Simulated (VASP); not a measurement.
# NaMoO3 (Pm-3m) in VASP: relaxation of cell and atoms with LDA

Aim: the relaxation of cell and atoms of NaMoO3 with LDA.

All numbers are computed with VASP 6.6.1; they aren't measurements. Logs are shortened: lines on timing, memory, paths and dates and some standing lists are left out, and cuts for length are marked.

## Step 1: The cell of the first run

The structure is cubic, space group Pm-3m (No. 221). Conventional cell: a = 3.949 Å, b = 3.949 Å, c = 3.949 Å, α = 90.00°, β = 90.00°, γ = 90.00°. Na (site symmetry m-3m) has 12 O at 2.79 Å and 8 Mo at 3.42 Å within 3.7 Å. Within 2.6 Å of Mo (site symmetry m-3m) lie 6 O at 1.97 Å. O (site symmetry 4/mmm) has 2 Mo at 1.97 Å within 2.6 Å.

## Step 2: Relaxation of cell and atoms, LDA

The input, INCAR:

```
SYSTEM = NaMoO3
PREC = Accurate ; ENCUT = 600
EDIFF = 1E-7 ; ISMEAR = 1
SIGMA = 0.1 ; LREAL = .False.
LASPH = .True. ; NELM = 120
ALGO = Normal ; ISIF = 3
LWAVE = .False. ; LCHARG = .False.
GGA = CA ; IBRION = 2
NSW = 80 ; EDIFFG = -0.01
GGA_COMPAT = .False. ; NELMIN = 4
```

The input, KPOINTS:

```
Automatic mesh
0
Gamma
  6 6 6
  0 0 0
```

The input, POSCAR:

```
NaMoO3
1.0
    3.9488820000      0.0000000000      0.0000000000
    0.0000000000      3.9488820000      0.0000000000
    0.0000000000      0.0000000000      3.9488820000
Na Mo O
1 1 3
Direct
    0.5000000000      0.5000000000      0.5000000000
    0.0000000000      0.0000000000      0.0000000000
    0.5000000000      0.0000000000      0.0000000000
    0.0000000000      0.5000000000      0.0000000000
    0.0000000000      0.0000000000      0.5000000000
```

Potentials or basis: VASP PAW LDA potentials, release 64 (Na_pv, Mo_sv, O).

Run with:

```bash
> cat potpaw_LDA.64/Na_pv/POTCAR potpaw_LDA.64/Mo_sv/POTCAR potpaw_LDA.64/O/POTCAR > POTCAR
> mpirun -np 1 vasp_std > vasp.out
```

OUTCAR:

```text
SYSTEM = NaMoO3
   PREC = Accurate
   ENCUT = 600
   EDIFF = 1E-7
   ISMEAR = 1
   LREAL = .False.
   LASPH = .True.
   NELM = 120
   ISIF = 3
   GGA = CA
   IBRION = 2
   NSW = 80
   EDIFFG = -0.01
   NELMIN = 4

 ion  position               nearest neighbor table
   1  0.500  0.500  0.500-
   2  0.000  0.000  0.000-   3 1.97   4 1.97   5 1.97   5 1.97   4 1.97   3 1.97
   3  0.500  0.000  0.000-   2 1.97   2 1.97
   4  0.000  0.500  0.000-   2 1.97   2 1.97
   5  0.000  0.000  0.500-   2 1.97   2 1.97

  LATTYP: Found a simple cubic cell.
 ALAT       =     3.9488820000

  Lattice vectors:

 A1 = (   3.9488820000,   0.0000000000,   0.0000000000)
 A2 = (   0.0000000000,   3.9488820000,   0.0000000000)
 A3 = (   0.0000000000,   0.0000000000,   3.9488820000)

Analysis of symmetry for initial positions (statically):
=====================================================================
 Subroutine PRICEL returns:
 Original cell was already a primitive cell.

 Routine SETGRP: Setting up the symmetry group for a
 simple cubic supercell.

 Subroutine GETGRP returns: Found 48 space group operations
 (whereof 48 operations were pure point group operations)
 out of a pool of 48 trial point group operations.

The static configuration has the point symmetry O_h .

Analysis of symmetry for dynamics (positions and initial velocities):
=====================================================================
 Subroutine PRICEL returns:
 Original cell was already a primitive cell.

 Routine SETGRP: Setting up the symmetry group for a
 simple cubic supercell.

 Subroutine GETGRP returns: Found 48 space group operations
 (whereof 48 operations were pure point group operations)
 out of a pool of 48 trial point group operations.

The dynamic configuration has the point symmetry O_h .

 Subroutine INISYM returns: Found 48 space group operations
 (whereof 48 operations are pure point group operations),
 and found     1 'primitive' translations

----------------------------------------------------------------------------------------

                                     Primitive cell

  volume of cell :      61.5776

  direct lattice vectors                    reciprocal lattice vectors
     3.948882000  0.000000000  0.000000000     0.253236232  0.000000000  0.000000000
     0.000000000  3.948882000  0.000000000     0.000000000  0.253236232  0.000000000
     0.000000000  0.000000000  3.948882000     0.000000000  0.000000000  0.253236232

  length of vectors
     3.948882000  3.948882000  3.948882000     0.253236232  0.253236232  0.253236232

  position of ions in fractional coordinates (direct lattice)
     0.500000000  0.500000000  0.500000000
     0.000000000  0.000000000  0.000000000
     0.500000000  0.000000000  0.000000000
     0.000000000  0.500000000  0.000000000
     0.000000000  0.000000000  0.500000000

  ion indices of the primitive-cell ions
   primitive index   ion index
                 1           1
                 2           2
                 3           3
                 4           4
                 5           5

----------------------------------------------------------------------------------------

 KPOINTS: Automatic mesh

Automatic generation of k-mesh.
 Grid dimensions read from file:
 generate k-points for:    6    6    6

 Generating k-lattice:

  Cartesian coordinates                     Fractional coordinates (reciprocal lattice)
     0.042206039  0.000000000  0.000000000     0.166666667  0.000000000  0.000000000
     0.000000000  0.042206039  0.000000000     0.000000000  0.166666667  0.000000000
     0.000000000  0.000000000  0.042206039     0.000000000  0.000000000  0.166666667

  Length of vectors
     0.042206039  0.042206039  0.042206039

  Shift w.r.t. Gamma in fractional coordinates (k-lattice)
     0.000000000  0.000000000  0.000000000

 Subroutine IBZKPT returns following result:
 ===========================================

 Found     20 irreducible k-points:

 Following reciprocal coordinates:
            Coordinates               Weight
  0.000000  0.000000  0.000000      1.000000
  0.166667  0.000000  0.000000      6.000000
  0.333333  0.000000  0.000000      6.000000
  0.500000  0.000000  0.000000      3.000000
  0.166667  0.166667  0.000000     12.000000
  0.333333  0.166667  0.000000     24.000000
[... 12 lines left out ...]
  0.500000  0.500000  0.333333      6.000000
  0.500000  0.500000  0.500000      1.000000
   k-points           NKPTS =     20   k-points in BZ     NKDIM =     20   number of bands    NBANDS=     23
   number of dos      NEDOS =    301   number of ions     NIONS =      5
   total plane-waves  NPLWV =  32768
   dimension x,y,z NGX =    32 NGY =   32 NGZ =   32
   dimension x,y,z NGXF=    64 NGYF=   64 NGZF=   64
   ions per type =               1   1   3
   NGX,Y,Z   is equivalent  to a cutoff of  13.47, 13.47, 13.47 a.u.
   NGXF,Y,Z  is equivalent  to a cutoff of  26.94, 26.94, 26.94 a.u.
 SYSTEM =  NaMoO3
   PREC   = accura    normal or accurate (medium, high low for compatibility)
   ISTART =      0    job   : 0-new  1-cont  2-samecut
   ICHARG =      2    charge: 1-file 2-atom 10-const
   ISPIN  =      1    spin polarized calculation?
   LNONCOLLINEAR =      F non collinear calculations
   LSORBIT =      F    spin-orbit coupling
   LASPH  =      T    aspherical Exc in radial PAW
   ENCUT  =  600.0 eV  44.10 Ry    6.64 a.u.   7.89  7.89  7.89*2*pi/ulx,y,z
   NELM   =    120;   NELMIN=  4; NELMDL= -5     # of ELM steps
   EDIFF  = 0.1E-06   stopping-criterion for ELM
   LREAL  =      F    real-space projection
   EDIFFG = -.1E-01   stopping-criterion for IOM
   NSW    =     80    number of steps for IOM
   IBRION =      2    ionic relax: 0-MD 1-quasi-New 2-CG
   NFREE  =      1    steps in history (QN), initial steepest desc. (CG)
   ISIF   =      3    stress and relaxation
   ISYM   =      2    0-nonsym 1-usesym 2-fastsym
   POTIM  = 0.5000    time-step for ionic-motion
   TEBEG  =    0.0;   TEEND  =   0.0 temperature during run
   PSTRESS=    0.0 pullay stress
   NELECT =      39.0000    total number of electrons
   NUPDOWN=      -1.0000    fix difference up-down
   EMIN   =  10.00;   EMAX   =-10.00  energy-range for DOS
   EFERMI =   0.00;   METHOD = LEGACY
   ISMEAR =     1;   SIGMA  =   0.10  broadening in eV -4-tet -1-fermi 0-gaus
   EFERMI_NEDOS =   21; number of points for ismear=-14 and -15
   IALGO  =     38    algorithm
   IMIX   =      4    mixing-type and parameters
     AMIX     =   0.40;   BMIX     =  1.00
     AMIX_MAG =   1.60;   BMIX_MAG =  1.00
  volume/ion in A,a.u.               =      12.32        83.11
  Fermi-wavevector in a.u.,A,eV,Ry     =   1.405904  2.656773 26.892799  1.976565
  Thomas-Fermi vector in A             =   2.528318
   LORBIT       =      0    0 simple, 1 ext, 2 COOP (PROOUT), +10 PAW based schemes
   GGA     = CA    functional components
   LHFCALC =     F    Hartree Fock is set to
   AEXX    =    0.0000 exact exchange contribution
   IVDW    =     0    specifies the selected vdW correction
   LEPSILON=     F    determine dielectric tensor
   LRPA    =     F    only Hartree local field effects (RPA)
 conjugate gradient relaxation of ions
 non-spin polarized calculation
 Methfessel and Paxton  Order N= 1 SIGMA  =   0.10
  energy-cutoff  :      600.00
  volume of cell :       61.58
 maximum number of plane-waves:      2103
 NGX is ok and might be reduce to    32

--------------------------------------- Ionic step        1  -------------------------------------------

 number of electron      38.9999976 magnetization

 Free energy of the ion-electron system (eV)
  ---------------------------------------------------
  ext. energy  EPLUGINS =         0.00000000
  ---------------------------------------------------
  free energy    TOTEN  =       -41.06681784 eV

  energy without entropy =      -41.06431639  energy(sigma->0) =      -41.06598402

------------------------ aborting loop because EDIFF is reached ----------------------------------------

  FORCE on cell =-STRESS in cart. coord.  units (eV):
  Direction    XX          YY          ZZ          XY          YZ          ZX
  --------------------------------------------------------------------------------------
  -------------------------------------------------------------------------------------
  Total       -6.2551911     -6.2551911     -6.2551911     -0.0000000     -0.0000000     -0.0000000
  in kB     -162.7528842   -162.7528842   -162.7528842     -0.0000000     -0.0000000     -0.0000000
  external PRESSURE =    -162.7528842 kB  Pullay stress =       0.0000000 kB

 VOLUME and BASIS-vectors are now :
 -----------------------------------------------------------------------------
  energy-cutoff  :      600.00
  volume of cell :       61.58
      direct lattice vectors                 reciprocal lattice vectors
     3.948882000  0.000000000  0.000000000     0.253236232  0.000000000  0.000000000
     0.000000000  3.948882000  0.000000000     0.000000000  0.253236232  0.000000000
     0.000000000  0.000000000  3.948882000     0.000000000  0.000000000  0.253236232

 POSITION                                       TOTAL-FORCE (eV/Angst)
 -----------------------------------------------------------------------------------
      1.97444      1.97444      1.97444         0.000000      0.000000      0.000000
      0.00000      0.00000      0.00000         0.000000      0.000000      0.000000
      1.97444      0.00000      0.00000         0.000000      0.000000      0.000000
      0.00000      1.97444      0.00000         0.000000      0.000000      0.000000
      0.00000      0.00000      1.97444         0.000000      0.000000      0.000000
 -----------------------------------------------------------------------------------
    total drift:                                0.000000      0.000000     -0.000000

  FREE ENERGIE OF THE ION-ELECTRON SYSTEM (eV)
  ---------------------------------------------------
  free  energy   TOTEN  =       -41.0668178358 eV
[... 65 lines left out ...]
 POSITION                                       TOTAL-FORCE (eV/Angst)
 -----------------------------------------------------------------------------------
      1.91769      1.91769      1.91769        -0.000000     -0.000000      0.000000
      0.00000      0.00000      0.00000         0.000000      0.000000      0.000000
      1.91769      0.00000     -0.00000         0.000000      0.000000      0.000000
     -0.00000      1.91769     -0.00000         0.000000      0.000000      0.000000
      0.00000     -0.00000      1.91769         0.000000     -0.000000      0.000000
 -----------------------------------------------------------------------------------
    total drift:                                0.000000      0.000000     -0.000000

  FREE ENERGIE OF THE ION-ELECTRON SYSTEM (eV)
  ---------------------------------------------------
  free  energy   TOTEN  =       -41.3568133506 eV

  energy  without entropy=      -41.3544123727  energy(sigma->0) =      -41.35601302

--------------------------------------- Ionic step        4  -------------------------------------------

 number of electron      39.0000012 magnetization

 Free energy of the ion-electron system (eV)
  ---------------------------------------------------
  ext. energy  EPLUGINS =         0.00000000
  ---------------------------------------------------
  free energy    TOTEN  =       -41.35693950 eV

  energy without entropy =      -41.35454025  energy(sigma->0) =      -41.35613975

 E-fermi :   5.7371     XC(G=0): -11.4600

 val. band max:        5.5892705429   @ k =   0.1667   0.1667   0.1667
 cond. band min:       5.7528346656   @ k =   0.1667   0.1667   0.0000
 fundamental gap:      0.1635641226
 Fermi energy:         5.7370953167

 k-point     1 :       0.0000    0.0000    0.0000
  band No.  band energies     occupation
      1     -56.7572      2.00000
      2     -31.1251      2.00000
      3     -31.1251      2.00000
      4     -31.1251      2.00000
      5     -18.0205      2.00000
      6     -18.0205      2.00000
[... 15 lines left out ...]
     22       4.2434      2.00000
     23       8.5133      0.00000

 k-point     2 :       0.1667    0.0000    0.0000
  band No.  band energies     occupation
      1     -56.7567      2.00000
      2     -31.1527      2.00000
      3     -31.1239      2.00000
      4     -31.1239      2.00000
      5     -18.0312      2.00000
      6     -18.0200      2.00000
[... 496 lines left out ...]
 VOLUME and BASIS-vectors are now :
 -----------------------------------------------------------------------------
  energy-cutoff  :      600.00
  volume of cell :       56.32
      direct lattice vectors                 reciprocal lattice vectors
     3.833118857  0.000000000 -0.000000000     0.260884162  0.000000000 -0.000000000
    -0.000000000  3.833118857 -0.000000000    -0.000000000  0.260884162  0.000000000
     0.000000000 -0.000000000  3.833118857     0.000000000  0.000000000  0.260884162

 POSITION                                       TOTAL-FORCE (eV/Angst)
 -----------------------------------------------------------------------------------
      1.91656      1.91656      1.91656        -0.000000     -0.000000      0.000000
      0.00000      0.00000      0.00000         0.000000      0.000000      0.000000
      1.91656      0.00000     -0.00000         0.000000      0.000000      0.000000
     -0.00000      1.91656     -0.00000         0.000000      0.000000      0.000000
      0.00000     -0.00000      1.91656         0.000000     -0.000000      0.000000
 -----------------------------------------------------------------------------------
    total drift:                                0.000000      0.000000     -0.000000

  FREE ENERGIE OF THE ION-ELECTRON SYSTEM (eV)
  ---------------------------------------------------
  free  energy   TOTEN  =       -41.3569395008 eV

  energy  without entropy=      -41.3545402545  energy(sigma->0) =      -41.35613975

 reached required accuracy - stopping structural energy minimisation
```

It took 79 s on 1 thread of Intel Xeon (Emerald Rapids), shared host; peak memory 0.18 GiB.

What came out:

- Free energy: -41.3569 eV
- Relaxed volume: 11.26 Å³/atom
- Relaxed cell: a = 3.833 Å, b = 3.833 Å, c = 3.833 Å, α = 90.00°, β = 90.00°, γ = 90.00°
- Space group after relaxing (to 0.1 Å): Pm-3m (No. 221)
- Energy gained by relaxing: 58.0 meV/atom
- Ionic steps: 4
- Pressure after relaxing: 0.0 GPa
- Band gap on the k mesh: zero (an odd number of electrons rules out a gap without spin polarisation)

Step by step:
```csv
step,energy change (eV),largest force (eV/Å),pressure (GPa),volume (Å³)
1,0.0000,0.0000,-16.28,61.58
2,0.1141,0.0000,27.06,51.09
3,-0.2900,0.0000,-0.41,56.42
4,-0.2901,0.0000,-0.01,56.32
```

Final structure:
```yaml
crystal:
  lattice:
    - [3.83312, 0.00000, 0.00000]
    - [0.00000, 3.83312, 0.00000]
    - [0.00000, 0.00000, 3.83312]
  atoms:
    - { symbol: Na, position: [0.50000, 0.50000, 0.50000] }
    - { symbol: Mo, position: [0.00000, 0.00000, 0.00000] }
    - { symbol: O, position: [0.50000, 0.00000, 0.00000] }
    - { symbol: O, position: [0.00000, 0.50000, 0.00000] }
    - { symbol: O, position: [0.00000, 0.00000, 0.50000] }
```

Levels at points of the mesh, in eV from the Fermi level:
| k point | band 16 | band 17 | band 18 | band 19 | band 20 | band 21 | band 22 | band 23 |
| --- | --- | --- | --- | --- | --- | --- | --- | --- |
| (0.00, 0.00, 0.00) | -3.41 | -3.04 | -3.04 | -3.04 | -1.49 | -1.49 | -1.49 | 2.78 |
| (0.50, 0.00, 0.00) | -4.63 | -3.84 | -3.14 | -3.14 | -1.42 | 1.62 | 1.62 | 2.79 |
| (0.50, 0.50, 0.00) | -4.28 | -4.28 | -3.94 | -2.19 | 1.64 | 1.64 | 2.66 | 4.42 |
| (0.50, 0.50, 0.50) | -7.33 | -2.16 | -2.16 | -2.16 | 2.71 | 2.71 | 2.71 | 5.39 |

Caveat: an odd number of electrons without spin polarisation forces a metal; a magnetic or distorted state may lie lower.

The gap in the log of VASP goes by the Fermi energy; the results here count the filled bands.